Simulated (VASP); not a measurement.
Set up this calculation in VASP 6.6.1, as the native input.

```
Task                   : single point
Functional             : PBE
Potentials or basis    : VASP PAW PBE potentials, release 64 (Si, Ir, Pt)
Cutoff                 : 500 eV
k mesh                 : 4 × 4 × 4
Occupations            : gaussian, width 0.2 eV
Spin                   : no spin polarisation
Dipole correction      : no
Further INCAR settings : ALGO = Normal; EDIFF = 1e-06; NBANDS = 32
```

The structure of Si4IrPt2 lies in POSCAR:

```
Si4IrPt2
1.0
   -3.3867650498      3.3867650498      2.6233665364
    3.3867650498     -3.3867650498      2.6233665364
    3.3867650498      3.3867650498     -2.6233665364
Si Ir Pt
4 1 2
Direct
    0.5000000000      0.5000000000      0.5000000000
    0.0000000000      0.0000000000      0.5000000000
    0.5000000000      0.0000000000      0.0000000000
    0.0000000000      0.5000000000      0.0000000000
    0.0000000000      0.0000000000      0.0000000000
    0.7500000000      0.2500000000      0.5000000000
    0.2500000000      0.7500000000      0.5000000000
```

The cell was generated, and may not be a known phase.

One way to write it, as run:

INCAR

```
PREC = Accurate
ENCUT = 500
EDIFF = 1E-6
ISMEAR = 0
SIGMA = 0.2
LREAL = False
LASPH = True
NELM = 120
ALGO = Normal
ISIF = 2
LWAVE = False
LCHARG = False
GGA = PE
NBANDS = 32
GGA_COMPAT = False
```

KPOINTS

```
regular mesh
0
Gamma
  4 4 4
```

Potentials or basis: VASP PAW PBE potentials, release 64 (Si, Ir, Pt).

Run with:

```sh
$ cat potpaw_PBE.64/Si/POTCAR potpaw_PBE.64/Ir/POTCAR potpaw_PBE.64/Pt/POTCAR > POTCAR
$ mpirun -np 1 vasp_std > vasp.out
```

It gave:

```json
{
  "Pressure": "0.2 GPa",
  "Band gap on the k mesh": "zero (an odd number of electrons rules out a gap without spin polarisation)"
}
```

Caveat: the k points lie up to 0.38 Å⁻¹ apart, too coarse for converged energies and pressures of a metal; spin-orbit coupling is left out, which moves the levels of the heavy elements; an odd number of electrons without spin polarisation forces a metal; a magnetic or distorted state may lie lower.

Wall time 78 s on 1 thread of Intel Xeon 8481C (shared host), peak memory 0.26 GiB.
